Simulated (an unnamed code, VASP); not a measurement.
**MgSe: VASP beside the unnamed code**

```xyz
2
Lattice="0.0000 2.9916 2.9916 2.9916 0.0000 2.9916 2.9916 2.9916 0.0000" Properties=species:S:1:pos:R:3 pbc="T T T"
Mg    0.0000    0.0000    0.0000
Se    4.4875    4.4875    4.4875
```

Change from the starting cell: species swapped into the MgS type (F-43m, No. 216).

Alike in both runs: functional PBE; k mesh 4 × 4 × 4; occupations gaussian, width 0.15 eV; no spin polarisation.

The unnamed code relaxed the structure, and its values are those at the end. VASP's run is a single point on that final structure, the one shown.

|  | VASP | unnamed code |
| --- | --- | --- |
| version | VASP 6.6.1 | unnamed code |
| potentials or method | VASP PAW PBE potentials, release 64 (Mg, Se), cutoff 600 eV | scalar-relativistic, plane waves, PAW |
| valence electrons in the cell | 8 | 26 |

```csv
,VASP,unnamed code,unnamed code less VASP
gap on the k mesh at the Fermi level (eV),2.56,2.56,+0.008
least direct gap on the mesh (eV),2.56,2.56,+0.008
pressure (GPa),0.3,0.4,+0.05
```

VASP's potentials hold 8 valence electrons a cell and the unnamed code's 26, so a difference there can come from the potentials and not from the codes.

The k mesh is coarse, so the values compare programs but aren't converged.

How long it took:

|  | VASP | unnamed code |
| --- | --- | --- |
| wall time | not given | 1.4 s |
| run on | 1 core | 1 thread |
| processor | Intel Xeon Platinum 8559C (Emerald Rapids) | AMD EPYC 9R45 (Zen 5) |
| launch command | `mpirun -np 1 vasp_std > vasp.out` | `dft run input.yaml --threads 1 --pin off --max-ram 2560MiB --backend cpu --events-out ev --progress --plain --runs-dir out` |

Each run was timed once on a host shared with other jobs, which can slow it. The unnamed code's time covers its whole relaxation, of 3 steps. The unnamed code was a development build. These times show the scale of the cost.
